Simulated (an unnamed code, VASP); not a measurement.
# SrRh3: VASP beside the unnamed code

Contents of INCAR:

```
SYSTEM = SrRh3
PREC     = Accurate       ! precision mode
ENCUT    = 520            ! plane-wave cutoff, eV
EDIFF    = 1E-7           ! SCF threshold, eV
ISMEAR   = 0              ! smearing method
SIGMA    = 0.1            ! smearing width, eV
LREAL    = .False.        ! projectors in reciprocal space
LASPH    = .True.         ! aspherical terms in the spheres
NELM     = 100            ! most SCF steps
ALGO     = Normal         ! electronic algorithm
ISIF     = 2              ! what is computed and relaxed
LWAVE    = .False.        ! write WAVECAR
LCHARG   = .False.        ! write CHGCAR
GGA      = PE             ! functional
NBANDS   = 36             ! bands
```

KPOINTS

```
Automatic mesh
0
Gamma
  4 4 4
  0 0 0
```

Contents of POSCAR:

```
SrRh3
1.0
    0.0000000000      3.4302287400      3.4302287400
    3.4302287400      0.0000000000      3.4302287400
    3.4302287400      3.4302287400      0.0000000000
Sr Rh
1 3
Direct
    0.5000000000      0.5000000000      0.5000000000
    0.0000000000      0.0000000000      0.0000000000
    0.2500000000      0.2500000000      0.2500000000
    0.7500000000      0.7500000000      0.7500000000
```

Input for the unnamed code:

```yaml
crystal:
  lattice:
    - [0.0, 3.43022874, 3.43022874]
    - [3.43022874, 0.0, 3.43022874]
    - [3.43022874, 3.43022874, 0.0]
  atoms:
    - { symbol: Sr, position: [0.5, 0.5, 0.5] }
    - { symbol: Rh, position: [0.0, 0.0, 0.0] }
    - { symbol: Rh, position: [0.25, 0.25, 0.25] }
    - { symbol: Rh, position: [0.75, 0.75, 0.75] }
basis:
  ecutwfc: 420
kpoints:
  mp_grid: { grid: [4, 4, 4] }
hamiltonian:
  xc: pbe
scf:
  occupations: { method: gaussian, width: 0.1 }
  lower_state_search: "off"
output:
  forces: true
  stress: true
  eigenvalues: true
```

Change from the starting cell: species swapped into the Mg3Cd type (Fm-3m, No. 225).

Alike in both runs: task single point; functional PBE; k mesh 4 × 4 × 4; occupations gaussian, width 0.1 eV; no spin polarisation.

|  | VASP | unnamed code |
| --- | --- | --- |
| version | VASP 6.6.1 | unnamed code |
| potentials or method | VASP PAW PBE potentials, release 64 (Sr_sv, Rh_pv) | scalar-relativistic, plane waves, PAW |
| plane-wave cutoff (eV) | 520 | 420 |
| valence electrons in the cell | 55 | 61 |

The unnamed code gave:

* gap on the k mesh at the Fermi level (eV): none
* pressure (GPa): -9.9

Problem. Estimate VASP's values.

Solution. gap on the k mesh at the Fermi level (eV): none; pressure (GPa): -9.6.

A gap of «none» marks a metal or a gap that the smearing closes. VASP's potentials hold 55 valence electrons a cell and the unnamed code's 61, so a difference there can come from the potentials and not from the codes.

The k mesh is coarse, so the values compare programs but aren't converged.

Cost of the runs:

|  | VASP | unnamed code |
| --- | --- | --- |
| wall time | not given | 1.7 s |
| run on | 1 core | 1 thread |
| processor | Intel Xeon 6975P-C (Granite Rapids) | Arm Neoverse V1 |
| launch command | `mpirun -np 1 vasp_std > vasp.out` | `dft run input.yaml --threads 1 --pin off --max-ram 2048MiB --backend cpu --events-out ev --progress --plain --runs-dir out` |

Each time is that of a single run on a host shared with other jobs, which can slow it. A run may also have computed things that aren't shown. The unnamed code was a development build.
